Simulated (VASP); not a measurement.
# NaTlS2 (R3m) in VASP: a series of runs

Runs on NaTlS2. Level: PBEsol. Tasks: single point.

All numbers are computed with VASP 6.6.1; they aren't measurements. Logs are shortened: lines on timing, memory, paths and dates and some standing lists are left out, and cuts for length are marked.

### Step 1. The cell of the first run

It takes space group R3m (No. 160, trigonal). Conventional cell: a = 4.219 Å, b = 4.219 Å, c = 22.110 Å, α = 90.00°, β = 90.00°, γ = 120.00°. Na (site symmetry 3m) has 4 S at 2.63 to 2.85 Å within 3.5 Å. Tl (site symmetry 3m) has 4 S at 2.39 to 2.69 Å within 3.2 Å. Within 3.2 Å of S (site symmetry 3m) lie 1 Tl at 2.39 Å and 3 Na at 2.63 Å. Within 3.5 Å of S (site symmetry 3m) lie 3 Tl at 2.69 Å and 1 Na at 2.85 Å.

### Step 2. Single point, PBEsol

INCAR

```
SYSTEM = NaTlS2
PREC = Accurate ; ENCUT = 520
EDIFF = 1E-7 ; ISMEAR = -1
SIGMA = 0.02 ; LREAL = .FALSE.
LASPH = .TRUE. ; NELM = 100
ALGO = Normal ; ISIF = 2
LWAVE = .FALSE. ; LCHARG = .FALSE.
GGA = PS ; NBANDS = 24
```

KPOINTS

```
regular mesh
0
G
  6 6 6
  0 0 0
```

POSCAR

```
NaTlS2
1.0
    2.1096216250      1.2179906131      7.3698459971
   -2.1096216250      1.2179906131      7.3698459971
    0.0000000000     -2.4359812262      7.3698459971
Na Tl S
1 1 2
Direct
    1.0034003995      0.0034003995      0.0034003995
    0.4899771004      0.4899771004      0.4899771004
    0.3819097442      0.3819097442      0.3819097442
    0.8747127559      0.8747127559      0.8747127559
```

Potentials or basis: VASP PAW PBE potentials, release 64 (Na_pv, Tl_d, S).

Launch:

```sh
$ cat potpaw_PBE.64/Na_pv/POTCAR potpaw_PBE.64/Tl_d/POTCAR potpaw_PBE.64/S/POTCAR > POTCAR
$ mpirun -np 1 vasp_std > vasp.out
```

OUTCAR:

```text
SYSTEM = NaTlS2
   PREC = Accurate
   ENCUT = 520
   EDIFF = 1E-7
   ISMEAR = -1
   LREAL = .FALSE.
   LASPH = .TRUE.
   NELM = 100
   ISIF = 2
   GGA = PS

 ion  position               nearest neighbor table
   1  0.003  0.003  0.003-   3 2.63   3 2.63   3 2.63
   2  0.490  0.490  0.490-   3 2.39   4 2.69   4 2.69   4 2.69
   3  0.382  0.382  0.382-   2 2.39   1 2.63   1 2.63   1 2.63
   4  0.875  0.875  0.875-   2 2.69   2 2.69   2 2.69

  LATTYP: Found a trigonal (rhomboedric) cell.
 ALAT       =     7.7619993916
 COS(alpha) =     0.8522620991

  Lattice vectors:

 A1 = (   2.1096216250,   1.2179906131,   7.3698459971)
 A2 = (  -2.1096216250,   1.2179906131,   7.3698459971)
 A3 = (   0.0000000000,  -2.4359812262,   7.3698459971)

Analysis of symmetry for initial positions (statically):
=====================================================================
 Subroutine PRICEL returns:
 Original cell was already a primitive cell.

 Routine SETGRP: Setting up the symmetry group for a
 trigonal (rhombohedral) supercell.

 Subroutine GETGRP returns: Found  6 space group operations
 (whereof  6 operations were pure point group operations)
 out of a pool of 12 trial point group operations.

The static configuration has the point symmetry C_3v.

Analysis of symmetry for dynamics (positions and initial velocities):
=====================================================================
 Subroutine PRICEL returns:
 Original cell was already a primitive cell.

 Routine SETGRP: Setting up the symmetry group for a
 trigonal (rhombohedral) supercell.

 Subroutine GETGRP returns: Found  6 space group operations
 (whereof  6 operations were pure point group operations)
 out of a pool of 12 trial point group operations.

The dynamic configuration has the point symmetry C_3v.

 Subroutine INISYM returns: Found  6 space group operations
 (whereof  6 operations are pure point group operations),
 and found     1 'primitive' translations

----------------------------------------------------------------------------------------

                                     Primitive cell

  volume of cell :     113.6209

  direct lattice vectors                    reciprocal lattice vectors
     2.109621625  1.217990613  7.369845997     0.237009326  0.136837398  0.045229349
    -2.109621625  1.217990613  7.369845997    -0.237009326  0.136837398  0.045229349
     0.000000000 -2.435981226  7.369845997     0.000000000 -0.273674797  0.045229349

  length of vectors
     7.761999392  7.761999392  7.761999392     0.277387073  0.277387073  0.277387073

  position of ions in fractional coordinates (direct lattice)
     0.003400400  0.003400400  0.003400400
     0.489977100  0.489977100  0.489977100
     0.381909744  0.381909744  0.381909744
     0.874712756  0.874712756  0.874712756

  ion indices of the primitive-cell ions
   primitive index   ion index
                 1           1
                 2           2
                 3           3
                 4           4

----------------------------------------------------------------------------------------

 KPOINTS: regular mesh

Automatic generation of k-mesh.
 Grid dimensions read from file:
 generate k-points for:    6    6    6

 Generating k-lattice:

  Cartesian coordinates                     Fractional coordinates (reciprocal lattice)
     0.039501554  0.022806233  0.007538225     0.166666667  0.000000000  0.000000000
    -0.039501554  0.022806233  0.007538225     0.000000000  0.166666667  0.000000000
     0.000000000 -0.045612466  0.007538225     0.000000000  0.000000000  0.166666667

  Length of vectors
     0.046231179  0.046231179  0.046231179

  Shift w.r.t. Gamma in fractional coordinates (k-lattice)
     0.000000000  0.000000000  0.000000000

 Subroutine IBZKPT returns following result:
 ===========================================

 Found     32 irreducible k-points:

 Following reciprocal coordinates:
            Coordinates               Weight
  0.000000  0.000000  0.000000      1.000000
  0.166667  0.000000 -0.000000      6.000000
  0.333333  0.000000  0.000000      6.000000
  0.500000  0.000000  0.000000      3.000000
  0.166667  0.166667  0.000000      6.000000
  0.333333  0.166667  0.000000     12.000000
[... 16 lines left out ...]
  0.500000  0.500000  0.166667      6.000000
 -0.333333  0.500000  0.166667     12.000000
 [... further k-points ...]
   k-points           NKPTS =     32   k-points in BZ     NKDIM =     32   number of bands    NBANDS=     24
   number of dos      NEDOS =    301   number of ions     NIONS =      4
   total plane-waves  NPLWV = 216000
   dimension x,y,z NGX =    60 NGY =   60 NGZ =   60
   dimension x,y,z NGXF=   120 NGYF=  120 NGZF=  120
   ions per type =               1   1   2
   NGX,Y,Z   is equivalent  to a cutoff of  12.85, 12.85, 12.85 a.u.
   NGXF,Y,Z  is equivalent  to a cutoff of  25.70, 25.70, 25.70 a.u.
 SYSTEM =  NaTlS2
   PREC   = accura    normal or accurate (medium, high low for compatibility)
   ISTART =      0    job   : 0-new  1-cont  2-samecut
   ICHARG =      2    charge: 1-file 2-atom 10-const
   ISPIN  =      1    spin polarized calculation?
   LNONCOLLINEAR =      F non collinear calculations
   LSORBIT =      F    spin-orbit coupling
   LASPH  =      T    aspherical Exc in radial PAW
   ENCUT  =  520.0 eV  38.22 Ry    6.18 a.u.  14.43 14.43 14.43*2*pi/ulx,y,z
   NELM   =    100;   NELMIN=  2; NELMDL= -5     # of ELM steps
   EDIFF  = 0.1E-06   stopping-criterion for ELM
   LREAL  =      F    real-space projection
   EDIFFG = 0.1E-05   stopping-criterion for IOM
   NSW    =      0    number of steps for IOM
   IBRION =     -1    ionic relax: 0-MD 1-quasi-New 2-CG
   NFREE  =      0    steps in history (QN), initial steepest desc. (CG)
   ISIF   =      2    stress and relaxation
   ISYM   =      2    0-nonsym 1-usesym 2-fastsym
   POTIM  = 0.5000    time-step for ionic-motion
   TEBEG  =    0.0;   TEEND  =   0.0 temperature during run
   PSTRESS=    0.0 pullay stress
   NELECT =      32.0000    total number of electrons
   NUPDOWN=      -1.0000    fix difference up-down
   EMIN   =  10.00;   EMAX   =-10.00  energy-range for DOS
   EFERMI =   0.00;   METHOD = LEGACY
   ISMEAR =    -1;   SIGMA  =   0.02  broadening in eV -4-tet -1-fermi 0-gaus
   EFERMI_NEDOS =   21; number of points for ismear=-14 and -15
   IALGO  =     38    algorithm
   IMIX   =      4    mixing-type and parameters
     AMIX     =   0.40;   BMIX     =  1.00
     AMIX_MAG =   1.60;   BMIX_MAG =  1.00
  volume/ion in A,a.u.               =      28.41       191.69
  Fermi-wavevector in a.u.,A,eV,Ry     =   1.073096  2.027858 15.667599  1.151536
  Thomas-Fermi vector in A             =   2.208886
   LORBIT       =      0    0 simple, 1 ext, 2 COOP (PROOUT), +10 PAW based schemes
   GGA     = PS    functional components
   LHFCALC =     F    Hartree Fock is set to
   AEXX    =    0.0000 exact exchange contribution
   IVDW    =     0    specifies the selected vdW correction
   LEPSILON=     F    determine dielectric tensor
   LRPA    =     F    only Hartree local field effects (RPA)
 non-spin polarized calculation
  energy-cutoff  :      520.00
  volume of cell :      113.62
 maximum number of plane-waves:      3075
 NGX is ok and might be reduce to    60
   NGX = 29   NGY = 29   NGZ = 29

 number of electron      32.0000002 magnetization

 Free energy of the ion-electron system (eV)
  ---------------------------------------------------
  ext. energy  EPLUGINS =         0.00000000
  ---------------------------------------------------
  free energy    TOTEN  =       -14.52980345 eV

  energy without entropy =      -14.52821009  energy(sigma->0) =      -14.52900677

 E-fermi :   1.6053     XC(G=0):  -8.1984

 val. band max:        1.5900023048   @ k =   0.0000   0.0000   0.0000
 cond. band min:       1.8428389256   @ k =   0.3333   0.3333   0.3333
 fundamental gap:      0.2528366208
 Fermi energy:         1.6052868896

 k-point     1 :       0.0000    0.0000    0.0000
  band No.  band energies     occupation
      1     -20.3263      2.00000
      2     -20.3192      2.00000
      3     -20.3192      2.00000
      4     -11.0626      2.00000
      5     -10.5015      2.00000
      6      -9.4757      2.00000
[... 16 lines left out ...]
     23      10.3782      0.00000
     24      10.3782      0.00000

 k-point     2 :       0.1667    0.0000   -0.0000
  band No.  band energies     occupation
      1     -20.3263      2.00000
      2     -20.3224      2.00000
      3     -20.3199      2.00000
      4     -11.0308      2.00000
      5     -10.4776      2.00000
      6      -9.4550      2.00000
[... 16 lines left out ...]
     23       9.8316      0.00000
     24      10.5651      0.00000

 k-point     3 :       0.3333    0.0000    0.0000
  band No.  band energies     occupation
      1     -20.3307      2.00000
      2     -20.3241      2.00000
      3     -20.3214      2.00000
      4     -10.9898      2.00000
      5     -10.4291      2.00000
      6      -9.4273      2.00000
[... 16 lines left out ...]
     23       9.3635      0.00000
     24      10.3145      0.00000

 k-point     4 :       0.5000    0.0000    0.0000
  band No.  band energies     occupation
      1     -20.3342      2.00000
      2     -20.3238      2.00000
      3     -20.3221      2.00000
      4     -10.9790      2.00000
      5     -10.4050      2.00000
      6      -9.4204      2.00000
[... 16 lines left out ...]
     23       9.3084      0.00000
     24      10.7754      0.00000

 k-point     5 :       0.1667    0.1667    0.0000
  band No.  band energies     occupation
      1     -20.3263      2.00000
      2     -20.3224      2.00000
      3     -20.3199      2.00000
      4     -11.0304      2.00000
      5     -10.4769      2.00000
      6      -9.4550      2.00000
[... 451 lines left out ...]
 k-point    22 :      -0.1667    0.3333    0.1667
  band No.  band energies     occupation
      1     -20.3326      2.00000
      2     -20.3239      2.00000
      3     -20.3236      2.00000
      4     -10.9768      2.00000
      5     -10.4054      2.00000
      6      -9.4334      2.00000
[... 16 lines left out ...]
     23       9.7930      0.00000
     24      10.1787      0.00000

 k-point    23 :       0.5000    0.5000    0.1667
  band No.  band energies     occupation
      1     -20.3307      2.00000
      2     -20.3242      2.00000
      3     -20.3214      2.00000
      4     -10.9893      2.00000
      5     -10.4255      2.00000
      6      -9.4273      2.00000
[... 16 lines left out ...]
     23       9.7154      0.00000
     24      10.8483      0.00000

 k-point    24 :      -0.3333    0.5000    0.1667
  band No.  band energies     occupation
      1     -20.3326      2.00000
      2     -20.3239      2.00000
      3     -20.3236      2.00000
      4     -10.9765      2.00000
      5     -10.4037      2.00000
      6      -9.4335      2.00000
[... 16 lines left out ...]
     23       9.7182      0.00000
     24      10.5696      0.00000

 [... further k-points ...]

------------------------ aborting loop because EDIFF is reached ----------------------------------------

  FORCE on cell =-STRESS in cart. coord.  units (eV):
  Direction    XX          YY          ZZ          XY          YZ          ZX
  --------------------------------------------------------------------------------------
  -------------------------------------------------------------------------------------
  Total       -0.3442225     -0.3442225     -0.2340451      0.0000000      0.0000000     -0.0000000
  in kB       -4.8539092     -4.8539092     -3.3002884      0.0000000      0.0000000     -0.0000000
  external PRESSURE =      -4.3360356 kB  Pullay stress =       0.0000000 kB

 VOLUME and BASIS-vectors are now :
 -----------------------------------------------------------------------------
  energy-cutoff  :      520.00
  volume of cell :      113.62
      direct lattice vectors                 reciprocal lattice vectors
     2.109621625  1.217990613  7.369845997     0.237009326  0.136837398  0.045229349
    -2.109621625  1.217990613  7.369845997    -0.237009326  0.136837398  0.045229349
     0.000000000 -2.435981226  7.369845997     0.000000000 -0.273674797  0.045229349

 POSITION                                       TOTAL-FORCE (eV/Angst)
 -----------------------------------------------------------------------------------
      0.00000      0.00000      0.07518         0.000000     -0.000000      0.008673
      0.00000      0.00000     10.83317         0.000000      0.000000      0.062259
      0.00000      0.00000      8.44385         0.000000     -0.000000      0.039391
      0.00000      0.00000     19.33949         0.000000     -0.000000     -0.110323
 -----------------------------------------------------------------------------------
    total drift:                                0.000000      0.000000      0.000040

  FREE ENERGIE OF THE ION-ELECTRON SYSTEM (eV)
  ---------------------------------------------------
  free  energy   TOTEN  =       -14.5298034503 eV

  energy  without entropy=      -14.5282100925  energy(sigma->0) =      -14.52900677
```

Run time: 3.1 min. Hardware: 1 thread of Intel Xeon Platinum 8559C (Emerald Rapids), shared host; peak memory 0.5 GiB.

Results:

```
Free energy            : -14.5298 eV
Pressure               : -0.4 GPa
Largest force          : 0.110 eV/Å
Band gap on the k mesh : zero (bands 16 and 17 overlap by 0.01 eV)
```

Forces in eV/Å, atoms in the order of the input:
```
Na   0.000  0.000  0.009
Tl   0.000  0.000  0.062
S    0.000  0.000  0.039
S    0.000  0.000 -0.110
```

Caveat: the PAW data sets were made with another functional, which shifts forces and pressure a little; spin-orbit coupling is left out, which moves the levels of the heavy elements.

### Step 3. Single point, PBEsol

INCAR

```
PREC = Accurate ; ENCUT = 520
EDIFF = 1E-6 ; ISMEAR = 1
SIGMA = 0.001 ; LREAL = F
LASPH = T ; NELM = 100
ALGO = Normal ; ISIF = 2
LWAVE = F ; LCHARG = F
GGA = PS ; NBANDS = 24
```

KPOINTS

```
regular mesh
0
Gamma
  6 6 6
```

POSCAR is that of step 2.

Potentials or basis: VASP PAW PBE potentials, release 64 (Na_pv, Tl_d, S).

Launch:

```sh
$ cat potpaw_PBE.64/Na_pv/POTCAR potpaw_PBE.64/Tl_d/POTCAR potpaw_PBE.64/S/POTCAR > POTCAR
$ mpirun -np 1 vasp_std > vasp.out
```

Wall time 3.2 min (1 thread of Intel Xeon Platinum 8559C (Emerald Rapids), shared host); peak memory 0.5 GiB.

It converged, with:

| Item | Value |
| --- | --- |
| Free energy | -14.5287 eV |
| Pressure | -0.4 GPa |
| Largest force | 0.111 eV/Å |
| Band gap on the k mesh | zero (bands 16 and 17 overlap by 0.01 eV) |

Forces on the atoms (eV/Å):
```
Na   0.000  0.000  0.008
Tl   0.000  0.000  0.064
S    0.000  0.000  0.039
S    0.000  0.000 -0.111
```

Stress tensor (GPa, compression positive):
```
-0.49  0.00  0.00
 0.00 -0.49  0.00
 0.00  0.00 -0.33
```

Levels at points of the mesh, in eV from the Fermi level:
| k point | band 13 | band 14 | band 15 | band 16 | band 17 | band 18 | band 19 | band 20 |
| --- | --- | --- | --- | --- | --- | --- | --- | --- |
| (0.00, 0.00, 0.00) | -1.43 | -0.97 | -0.31 | 0.01 | 0.01 | 4.20 | 5.20 | 5.20 |
| (0.50, 0.00, 0.00) | -2.21 | -1.97 | -1.50 | -0.28 | 1.67 | 3.86 | 5.65 | 6.21 |
| (0.50, 0.50, 0.00) | -2.23 | -1.77 | -1.11 | -0.23 | 1.14 | 3.17 | 5.76 | 5.99 |
| (0.50, 0.50, 0.50) | -1.42 | -1.42 | -0.02 | -0.02 | 0.38 | 4.30 | 5.33 | 5.33 |

Caveat: the PAW data sets were made with another functional, which shifts forces and pressure a little; spin-orbit coupling is left out, which moves the levels of the heavy elements.

The gap in the log of VASP goes by the Fermi energy; the results here count the filled bands.